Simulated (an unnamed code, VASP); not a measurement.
**NbAs in VASP and in the unnamed code**

Contents of POSCAR:

```
NbAs
1.0
    0.0000000000      2.9260238529      2.9260238529
    2.9260238529      0.0000000000      2.9260238529
    2.9260238529      2.9260238529      0.0000000000
Nb As
1 1
Direct
    0.0000000000      0.0000000000      0.0000000000
    0.2500000000      0.2500000000      0.2500000000
```

The input INCAR.step1:

```
SYSTEM = NbAs
PREC = Accurate
ENCUT = 520
ISMEAR = 0
SIGMA = 0.1
LREAL = .False.
LASPH = .True.
NELM = 150
ISPIN = 2
MAGMOM = 2.5 0
LMAXMIX = 4
NBANDS = 20
GGA = PE
ALGO = Normal
EDIFF = 1E-4
LWAVE = .True.
LCHARG = .False.
```

Contents of INCAR.step2:

```
SYSTEM = NbAs
PREC = Accurate
ENCUT = 520
EDIFF = 1E-7
ISMEAR = 0
SIGMA = 0.1
LREAL = .False.
LASPH = .True.
NELM = 150
ALGO = Normal
ISIF = 2
LWAVE = .False.
LCHARG = .False.
ISPIN = 2
MAGMOM = 2.5 0
LORBIT = 11
LMAXMIX = 4
METAGGA = R2SCAN
LMIXTAU = .True.
NBANDS = 20
ISTART = 1
```

File KPOINTS:

```
Automatic mesh
0
Gamma
  12 12 12
  0 0 0
```

Input for the unnamed code:

```yaml
crystal:
  lattice:
    - [0.0, 2.9260238529, 2.9260238529]
    - [2.9260238529, 0.0, 2.9260238529]
    - [2.9260238529, 2.9260238529, 0.0]
  atoms:
    - { symbol: Nb, position: [0.0, 0.0, 0.0], spin: 2.5 }
    - { symbol: As, position: [0.25, 0.25, 0.25] }
basis:
  ecutwfc: 500
kpoints:
  mp_grid: { grid: [12, 12, 12] }
hamiltonian:
  xc: r2scan
scf:
  occupations: { method: gaussian, width: 0.1 }
  lower_state_search: "off"
output:
  forces: true
  stress: true
  eigenvalues: true
  populations: true
magnetization:
  spin_polarized: true
```

Alike in both runs: task single point; functional r2SCAN; k mesh 12 × 12 × 12; occupations gaussian, width 0.1 eV; collinear spin.

```csv
,VASP,unnamed code
version,VASP 6.6.1,unnamed code
potentials or method,"VASP PAW PBE potentials, release 64 (Nb_sv, As)","scalar-relativistic, plane waves, PAW"
plane-wave cutoff (eV),520,500
valence electrons in the cell,18,28
```

The unnamed code gave:

| Property | Result |
| --- | --- |
| gap on the k mesh at the Fermi level (eV) | none |
| pressure (GPa) | 0.0 |
| net moment per atom (μB) | 0.71 |
| size of the moment on the site where the two differ most (μB) | 0.98 |

Task: What did VASP give for the same quantities?

Result: gap on the k mesh at the Fermi level (eV): none; pressure (GPa): -3.1; net moment per atom (μB): 0.00; size of the moment on the site where the two differ most (μB): 0.00.

The net moments are unlike, so the other rows may belong to different states. VASP's potentials were made for PBE, not for r2SCAN. Site moments also hang on the region over which each program counts them. A gap of «none» marks a metal or a gap that the smearing closes. VASP's potentials hold 18 valence electrons a cell and the unnamed code's 28, so a difference there can come from the potentials and not from the codes. The unnamed code's warnings: stability check not made.

Time and hardware:

|  | VASP | unnamed code |
| --- | --- | --- |
| wall time | not given | 57 s |
| run on | 1 core | 1 thread |
| processor | Intel Xeon 8259CL | Intel Xeon Platinum 8375C (Ice Lake) |
| launch command | `mpirun -np 1 vasp_std > vasp.out` | `dft run input.yaml --threads 1 --pin off --max-ram 2560MiB --backend cpu --events-out ev --progress --plain --runs-dir out` |

Each time is that of a single run on a shared host, so it is rough. A run may also have computed things that aren't shown. The unnamed code was a development build.
